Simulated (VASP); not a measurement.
Input of a VASP 6.6.1 run:

File INCAR:

```
SYSTEM = Hf
  PREC = Accurate
  ENCUT = 400
  EDIFF = 1E-6
  ISMEAR = 1
  SIGMA = 0.1
  LREAL = .FALSE.
  LASPH = .TRUE.
  NELM = 120
  ALGO = Normal
  ISIF = 2
  LWAVE = .FALSE.
  LCHARG = .FALSE.
  LDIPOL = .TRUE.
  IDIPOL = 3
  DIPOL = 0.5 0.5 0.375
  GGA = PS
  IVDW = 12
  NBANDS = 22
  GGA_COMPAT = .FALSE.
  NELMDL = -8
```

The input KPOINTS:

```
regular mesh
0
G
  12 12 1
  0 0 0
```

File POSCAR:

```
Hf
1.0
    3.1756134566      0.0000000000      0.0000000000
   -1.5878067283      2.7501619260      0.0000000000
    0.0000000000      0.0000000000     25.0302564767
Hf
3
Direct
    0.6666666667      0.3333333333      0.2796615371
    0.3333333333      0.6666666667      0.3719779686
    0.6666666667      0.3333333333      0.4731981464
```

Potentials or basis: VASP PAW PBE potentials, release 64 (Hf_pv).

Command:

```sh
$ cat potpaw_PBE.64/Hf_pv/POTCAR > POTCAR
$ mpirun -np 1 vasp_std > vasp.out
```

**Question.** Estimate the dispersion energy per atom.

**Answer.** -0.317 eV.

**Question.** What does it give for the largest force?

**Answer.** 0.819 eV/Å.

Forces in eV/Å, atoms in the order of the input:
```
Hf   0.000  0.000 -0.264
Hf   0.000  0.000  0.819
Hf   0.000  0.000 -0.555
```

Caveat: the PAW data sets were made with another functional, which shifts forces and pressure a little.

The PBEsol+D3(BJ) single point behind this (3 atoms in its input) needed 2.9 min on one MPI rank of Intel Xeon 8481C. The host was shared with other jobs.
